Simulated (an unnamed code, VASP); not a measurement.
## Two plane-wave programs on HfN

```xyz
4
Lattice="0.0000 -2.2340 -2.2340 0.0000 2.2340 -2.2340 4.4680 0.0000 0.0000" Properties=species:S:1:pos:R:3 pbc="T T T"
Hf    2.2340   -0.0611   -2.2340
Hf    0.0000    0.0611    0.0000
N     0.0000    0.0782   -2.2340
N     2.2340   -0.0782    0.0000
```

Change from the starting cell: mode 4 frozen in at -0.063 Å and mode 11 at +0.043 Å (largest displacements).

Alike in both runs: task single point; functional LDA; k mesh 14 × 14 × 10; occupations gaussian, width 0.15 eV; no spin polarisation.

|  | VASP | unnamed code |
| --- | --- | --- |
| version | VASP 6.6.1 | unnamed code |
| potentials or method | VASP PAW LDA potentials, release 64 (Hf_pv, N), cutoff 520 eV | scalar-relativistic, plane waves, PAW |
| valence electrons in the cell | 30 | 62 |

```tsv
	VASP	unnamed code	unnamed code less VASP
gap on the k mesh at the Fermi level (eV)	none	none	-
pressure (GPa)	-1.0	0.2	+1.19
traceless stress, the component that is largest in VASP (GPa)	-0.51	-0.51	0.000
rms of the force components (eV/Å)	0.366	0.359	-0.0067
```

LDA's correlation is that of Perdew and Zunger in VASP and of Perdew and Wang (1992) in the unnamed code. Atom by atom the forces differ by 0.007 eV/Å (rms over components). A gap of «none» marks a metal or a gap that the smearing closes. VASP's potentials hold 30 valence electrons a cell and the unnamed code's 62, so a difference there can come from the potentials and not from the codes.

Spin-orbit coupling is off throughout.

How long it took:

- unnamed code: 38 s of wall time on 2 threads of an Arm Neoverse N1, started by `dft run input.yaml --threads 2 --pin off --max-ram 4096MiB --backend cpu --events-out ev --progress --plain --runs-dir out`.

Each time is that of a single run on a shared host, so it is rough. A run may also have computed things that aren't shown. The unnamed code was a development build. These times show the scale of the cost.
